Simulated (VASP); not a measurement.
# Fe (P6_3/mmc) in VASP: notebook

Runs on Fe. Level: PBE. Tasks: single point.

All numbers are computed with VASP 6.6.1; they aren't measurements. Logs are shortened: lines on timing, memory, paths and dates and some standing lists are left out, and cuts for length are marked.

### Step 1. The cell of the first run

Symmetry: P6_3/mmc, No. 194, hexagonal system. Conventional cell: a = 2.522 Å, b = 2.522 Å, c = 4.387 Å, α = 90.00°, β = 90.00°, γ = 120.00°. Within 3.3 Å of Fe (site symmetry -6m2) lie 12 Fe at 2.52 to 2.63 Å.

This isn't the form of Fe at room conditions, which is bcc.

### Step 2. Single point, PBE, collinear spin, ferromagnetic start

Input file INCAR:

```
SYSTEM = Fe
ALGO = Normal
EDIFF = 1E-6
ENCUT = 520
GGA = PE
ISIF = 2
ISMEAR = 0
ISPIN = 2
LASPH = .True.
LCHARG = .True.
LELF = .True.
LMAXMIX = 4
LORBIT = 11
LREAL = .False.
LVHAR = .True.
LWAVE = .False.
MAGMOM = 3.2 3.2
NBANDS = 19
NELM = 150
PREC = Accurate
SIGMA = 0.1
```

Input file KPOINTS:

```
k-points
0
Gamma
  9 9 4
  0 0 0
```

Input file POSCAR:

```
Fe
1.0
    2.5216045073      0.0000000000      0.0000000000
   -1.2608022537      2.1837735616      0.0000000000
    0.0000000000      0.0000000000      4.3874310984
Fe
2
Direct
    0.3333333333      0.6666666667      0.2500000000
    0.6666666667      0.3333333333      0.7500000000
```

Potentials or basis: VASP PAW PBE potentials, release 64 (Fe).

Launch:

```
cat potpaw_PBE.64/Fe/POTCAR > POTCAR
mpirun -np 1 vasp_std > vasp.out
```

OUTCAR:

```text
SYSTEM = Fe
   EDIFF = 1E-6
   ENCUT = 520
   GGA = PE
   ISIF = 2
   ISMEAR = 0
   ISPIN = 2
   LASPH = .True.
   LORBIT = 11
   LREAL = .False.
   NELM = 150
   PREC = Accurate

 ion  position               nearest neighbor table
   1  0.333  0.667  0.250-   2 2.63   2 2.63   2 2.63   2 2.63   2 2.63   2 2.63
   2  0.667  0.333  0.750-   1 2.63   1 2.63   1 2.63   1 2.63   1 2.63   1 2.63

  LATTYP: Found a hexagonal cell.
 ALAT       =     2.5216045073
 C/A-ratio  =     1.7399362532

  Lattice vectors:

 A1 = (   2.5216045073,   0.0000000000,   0.0000000000)
 A2 = (  -1.2608022537,   2.1837735616,   0.0000000000)
 A3 = (   0.0000000000,   0.0000000000,   4.3874310984)

Analysis of symmetry for initial positions (statically):
=====================================================================
 Subroutine PRICEL returns:
 Original cell was already a primitive cell.

 Routine SETGRP: Setting up the symmetry group for a
 hexagonal supercell.

 Subroutine GETGRP returns: Found 24 space group operations
 (whereof 12 operations were pure point group operations)
 out of a pool of 24 trial point group operations.

The static configuration has the point symmetry D_3d.
 The point group associated with its full space group is D_6h.

Analysis of symmetry for dynamics (positions and initial velocities):
=====================================================================
 Subroutine PRICEL returns:
 Original cell was already a primitive cell.

 Routine SETGRP: Setting up the symmetry group for a
 hexagonal supercell.

 Subroutine GETGRP returns: Found 24 space group operations
 (whereof 12 operations were pure point group operations)
 out of a pool of 24 trial point group operations.

The dynamic configuration has the point symmetry D_3d.
 The point group associated with its full space group is D_6h.

Analysis of structural, dynamic, and magnetic symmetry:
=====================================================================
 Subroutine PRICEL returns:
 Original cell was already a primitive cell.

 Routine SETGRP: Setting up the symmetry group for a
 hexagonal supercell.

 Subroutine GETGRP returns: Found 24 space group operations
 (whereof 12 operations were pure point group operations)
 out of a pool of 24 trial point group operations.

The overall configuration has the point symmetry D_3d.
 The point group associated with its full space group is D_6h.

 Subroutine INISYM returns: Found 24 space group operations
 (whereof 12 operations are pure point group operations),
 and found     1 'primitive' translations

----------------------------------------------------------------------------------------

                                     Primitive cell

  volume of cell :      24.1599

  direct lattice vectors                    reciprocal lattice vectors
     2.521604507  0.000000000  0.000000000     0.396572895  0.228961468  0.000000000
    -1.260802254  2.183773562  0.000000000     0.000000000  0.457922936  0.000000000
     0.000000000  0.000000000  4.387431098     0.000000000  0.000000000  0.227923807

  length of vectors
     2.521604507  2.521604507  4.387431098     0.457922936  0.457922936  0.227923807

  position of ions in fractional coordinates (direct lattice)
     0.333333333  0.666666667  0.250000000
     0.666666667  0.333333333  0.750000000

  ion indices of the primitive-cell ions
   primitive index   ion index
                 1           1
                 2           2

----------------------------------------------------------------------------------------

 KPOINTS: k-points

Automatic generation of k-mesh.
 Grid dimensions read from file:
 generate k-points for:    9    9    4

 Generating k-lattice:

  Cartesian coordinates                     Fractional coordinates (reciprocal lattice)
     0.044063655  0.025440163  0.000000000     0.111111111 -0.000000000  0.000000000
     0.000000000  0.050880326  0.000000000     0.000000000  0.111111111  0.000000000
     0.000000000  0.000000000  0.056980952     0.000000000  0.000000000  0.250000000

  Length of vectors
     0.050880326  0.050880326  0.056980952

  Shift w.r.t. Gamma in fractional coordinates (k-lattice)
     0.000000000  0.000000000  0.000000000

 Subroutine IBZKPT returns following result:
 ===========================================

 Found     36 irreducible k-points:

 Following reciprocal coordinates:
            Coordinates               Weight
  0.000000  0.000000  0.000000      1.000000
  0.111111  0.000000  0.000000      6.000000
  0.222222  0.000000  0.000000      6.000000
  0.333333  0.000000  0.000000      6.000000
  0.444444  0.000000  0.000000      6.000000
  0.111111  0.111111  0.000000      6.000000
[... 16 lines left out ...]
  0.333333  0.222222  0.250000     24.000000
  0.333333  0.333333  0.250000      4.000000
 [... further k-points ...]
   k-points           NKPTS =     36   k-points in BZ     NKDIM =     36   number of bands    NBANDS=     19
   number of dos      NEDOS =    301   number of ions     NIONS =      2
   total plane-waves  NPLWV =  14400
   dimension x,y,z NGX =    20 NGY =   20 NGZ =   36
   dimension x,y,z NGXF=    40 NGYF=   40 NGZF=   72
   ions per type =               2
   NGX,Y,Z   is equivalent  to a cutoff of  13.19, 13.19, 13.64 a.u.
   NGXF,Y,Z  is equivalent  to a cutoff of  26.37, 26.37, 27.28 a.u.
 SYSTEM =  Fe
   PREC   = accura    normal or accurate (medium, high low for compatibility)
   ISTART =      0    job   : 0-new  1-cont  2-samecut
   ICHARG =      2    charge: 1-file 2-atom 10-const
   ISPIN  =      2    spin polarized calculation?
   LNONCOLLINEAR =      F non collinear calculations
   LSORBIT =      F    spin-orbit coupling
   LASPH  =      T    aspherical Exc in radial PAW
   ENCUT  =  520.0 eV  38.22 Ry    6.18 a.u.   4.69  4.69  8.16*2*pi/ulx,y,z
   NELM   =    150;   NELMIN=  2; NELMDL= -5     # of ELM steps
   EDIFF  = 0.1E-05   stopping-criterion for ELM
   LREAL  =      F    real-space projection
   EDIFFG = 0.1E-04   stopping-criterion for IOM
   NSW    =      0    number of steps for IOM
   IBRION =     -1    ionic relax: 0-MD 1-quasi-New 2-CG
   NFREE  =      0    steps in history (QN), initial steepest desc. (CG)
   ISIF   =      2    stress and relaxation
   ISYM   =      2    0-nonsym 1-usesym 2-fastsym
   POTIM  = 0.5000    time-step for ionic-motion
   TEBEG  =    0.0;   TEEND  =   0.0 temperature during run
   PSTRESS=    0.0 pullay stress
   NELECT =      16.0000    total number of electrons
   NUPDOWN=      -1.0000    fix difference up-down
   EMIN   =  10.00;   EMAX   =-10.00  energy-range for DOS
   EFERMI =   0.00;   METHOD = LEGACY
   ISMEAR =     0;   SIGMA  =   0.10  broadening in eV -4-tet -1-fermi 0-gaus
   EFERMI_NEDOS =   21; number of points for ismear=-14 and -15
   IALGO  =     38    algorithm
   IMIX   =      4    mixing-type and parameters
     AMIX     =   0.40;   BMIX     =  1.00
     AMIX_MAG =   1.60;   BMIX_MAG =  1.00
  volume/ion in A,a.u.               =      12.08        81.52
  Fermi-wavevector in a.u.,A,eV,Ry     =   1.426976  2.696593 27.704988  2.036259
  Thomas-Fermi vector in A             =   2.547195
   LORBIT       =     11    0 simple, 1 ext, 2 COOP (PROOUT), +10 PAW based schemes
   GGA     = PE    functional components
   LHFCALC =     F    Hartree Fock is set to
   AEXX    =    0.0000 exact exchange contribution
   IVDW    =     0    specifies the selected vdW correction
   LEPSILON=     F    determine dielectric tensor
   LRPA    =     F    only Hartree local field effects (RPA)
 spin polarized calculation
 Gauss-broadening in eV      SIGMA  =   0.10
  energy-cutoff  :      520.00
  volume of cell :       24.16
 maximum number of plane-waves:       665
 NGX is ok and might be reduce to    20
   NGX =  9   NGY =  9   NGZ = 17

 number of electron      16.0000000 magnetization       5.1708636

 Free energy of the ion-electron system (eV)
  ---------------------------------------------------
  ext. energy  EPLUGINS =         0.00000000
  ---------------------------------------------------
  free energy    TOTEN  =       -16.10357854 eV

  energy without entropy =      -16.09038469  energy(sigma->0) =      -16.09698161

 E-fermi :   5.4324     XC(G=0): -12.7496

 val. band max:        5.4068141861   @ k =   0.3333   0.2222   0.0000
 cond. band min:       5.4398641864   @ k =   0.4444   0.0000   0.0000
 fundamental gap:      0.0330500003
 Fermi energy:         5.4323739018

 spin component 1

 k-point     1 :       0.0000    0.0000    0.0000
  band No.  band energies     occupation
      1      -2.9200      1.00000
      2       0.5853      1.00000
      3       2.8313      1.00000
      4       3.1059      1.00000
      5       3.1059      1.00000
      6       3.3372      1.00000
[... 11 lines left out ...]
     18      29.8906      0.00000
     19      30.9631      0.00000
[... 485 lines left out ...]
 k-point    24 :       0.3333    0.3333    0.2500
  band No.  band energies     occupation
      1       1.6284      1.00000
      2       1.9370      1.00000
      3       1.9370      1.00000
      4       2.1221      1.00000
      5       2.7115      1.00000
      6       2.7115      1.00000
[... 11 lines left out ...]
     18      22.8125      0.00000
     19      22.8125      0.00000

 [... further k-points ...]

 spin component 2

 k-point     1 :       0.0000    0.0000    0.0000
  band No.  band energies     occupation
      1      -2.6317      1.00000
      2       1.8281      1.00000
      3       4.8619      1.00000
      4       4.9343      1.00000
      5       5.5225      0.10125
      6       5.5225      0.10125
[... 11 lines left out ...]
     18      30.7652      0.00000
     19      31.6570      0.00000
[... 485 lines left out ...]
 k-point    24 :       0.3333    0.3333    0.2500
  band No.  band energies     occupation
      1       3.7036      1.00000
      2       3.7153      1.00000
      3       3.7194      1.00000
      4       3.7194      1.00000
      5       4.8444      1.00000
      6       4.8444      1.00000
[... 11 lines left out ...]
     18      23.5758      0.00000
     19      23.5758      0.00000

 [... further k-points ...]

------------------------ aborting loop because EDIFF is reached ----------------------------------------

  FORCE on cell =-STRESS in cart. coord.  units (eV):
  Direction    XX          YY          ZZ          XY          YZ          ZX
  --------------------------------------------------------------------------------------
  -------------------------------------------------------------------------------------
  Total       -0.0686467     -0.0686467      0.0079045      0.0000000      0.0000000      0.0000000
  in kB       -4.5523485     -4.5523485      0.5241899      0.0000000      0.0000000      0.0000000
  external PRESSURE =      -2.8601690 kB  Pullay stress =       0.0000000 kB

 VOLUME and BASIS-vectors are now :
 -----------------------------------------------------------------------------
  energy-cutoff  :      520.00
  volume of cell :       24.16
      direct lattice vectors                 reciprocal lattice vectors
     2.521604507  0.000000000  0.000000000     0.396572895  0.228961468  0.000000000
    -1.260802254  2.183773562  0.000000000     0.000000000  0.457922936  0.000000000
     0.000000000  0.000000000  4.387431098     0.000000000  0.000000000  0.227923807

 POSITION                                       TOTAL-FORCE (eV/Angst)
 -----------------------------------------------------------------------------------
     -0.00000      1.45585      1.09686         0.000000      0.000000      0.000000
      1.26080      0.72792      3.29057        -0.000000     -0.000000      0.000000
 -----------------------------------------------------------------------------------
    total drift:                               -0.000000      0.000000     -0.000000

  FREE ENERGIE OF THE ION-ELECTRON SYSTEM (eV)
  ---------------------------------------------------
  free  energy   TOTEN  =       -16.1035785428 eV

  energy  without entropy=      -16.0903846868  energy(sigma->0) =      -16.09698161

 total charge

# of ion       s       p       d       tot
------------------------------------------
    1        0.474   0.485   6.202   7.161
    2        0.474   0.485   6.202   7.161
--------------------------------------------------
tot          0.948   0.969  12.405  14.322

 magnetization (x)

# of ion       s       p       d       tot
------------------------------------------
    1       -0.015  -0.034   2.622   2.573
    2       -0.015  -0.034   2.622   2.573
--------------------------------------------------
tot         -0.029  -0.067   5.243   5.146
```

Wall time 16 s (1 thread of Intel Xeon 6975P-C (Granite Rapids), shared host); peak memory 0.16 GiB.

What came out:

```yaml
Free_energy: -16.1036 eV
Pressure: -0.3 GPa
Net_moment: 5.17 μB per cell
Site_moments: Fe +2.57 μB
Valence_electrons_inside_the_program's_atomic_spheres: Fe 7.16
```

Stress tensor (GPa, compression positive):
```
-0.46  0.00  0.00
 0.00 -0.46  0.00
 0.00  0.00  0.05
```

Levels at points of the mesh, in eV from the Fermi level:
Spin up:
| k point | band 7 | band 8 | band 9 | band 10 | band 11 | band 12 | band 13 | band 14 |
| --- | --- | --- | --- | --- | --- | --- | --- | --- |
| (0.00, 0.00, 0.00) | -2.10 | -1.57 | -1.57 | -0.77 | -0.74 | -0.74 | 5.18 | 21.55 |
| (0.00, 0.00, 0.50) | -2.34 | -2.34 | -1.02 | -1.02 | -1.02 | -1.02 | 12.42 | 12.42 |
Spin down:
```csv
k point,band 1,band 2,band 3,band 4,band 5,band 6,band 7,band 8,band 9,band 10
"(0.00, 0.00, 0.00)",-8.06,-3.60,-0.57,-0.50,0.09,0.09,0.38,0.38,1.35,1.35
"(0.00, 0.00, 0.50)",-6.09,-6.09,-0.99,-0.99,0.11,0.11,0.11,0.11,1.97,1.97
```

### Step 3. Single point, PBE, collinear spin, ferromagnetic start

This run uses another cell than the first one, of 15.45 Å³/atom.

Input file INCAR:

```
SYSTEM = Fe
ALGO = Fast
EDIFF = 1E-6
ENCUT = 520
GGA = PE
ISIF = 2
ISMEAR = 0
ISPIN = 2
LASPH = .TRUE.
LCHARG = .FALSE.
LMAXMIX = 4
LORBIT = 11
LREAL = .FALSE.
LWAVE = .FALSE.
MAGMOM = 4 4
NBANDS = 19
NELM = 150
PREC = Accurate
SIGMA = 0.1
```

Input file KPOINTS:

```
k-points
0
G
  9 9 4
  0 0 0
```

Input file POSCAR:

```
Fe
1.0
    2.8433625940      0.0000000000      0.0000000000
   -1.4216812970      2.4624242386      0.0000000000
    0.0000000000      0.0000000000      4.4122423927
Fe
2
Direct
    0.3333333333      0.6666666667      0.2500000000
    0.6666666667      0.3333333333      0.7500000000
```

Potentials or basis: VASP PAW PBE potentials, release 64 (Fe).

Launch:

```
cat potpaw_PBE.64/Fe/POTCAR > POTCAR
mpirun -np 1 vasp_std > vasp.out
```

It took 17 s on 1 thread of Intel Xeon 6975P-C (Granite Rapids), shared host; peak memory 0.18 GiB.

It converged, with:

```yaml
Free_energy: -15.4210 eV
Pressure: -22.9 GPa
Net_moment: 5.67 μB per cell
Site_moments: Fe +2.87 μB
Valence_electrons_inside_the_program's_atomic_spheres: Fe 6.79
```

Stress tensor (GPa, compression positive):
```
-24.65   0.00   0.00
  0.00 -24.65   0.00
  0.00   0.00 -19.47
```

Levels at points of the mesh, in eV from the Fermi level:
Spin up:
```
           k point  band 7  band 8  band 9  band 10  band 11  band 12  band 13  band 14  band 15  band 16
(0.00, 0.00, 0.00)   -2.39   -2.27   -2.27    -1.43    -1.43     0.13     4.37    17.80    17.88    17.88
(0.00, 0.00, 0.50)   -2.60   -2.60   -1.66    -1.66    -1.66    -1.66    12.23    12.23    18.39    18.39
```
Spin down:
```tsv
k point	band 3	band 4	band 5	band 6	band 7	band 8
(0.00, 0.00, 0.00)	0.07	0.07	0.18	0.23	0.39	0.39
(0.00, 0.00, 0.50)	-0.32	-0.32	-0.01	-0.01	-0.01	-0.01
```

Caveat: the cell stands under tension.
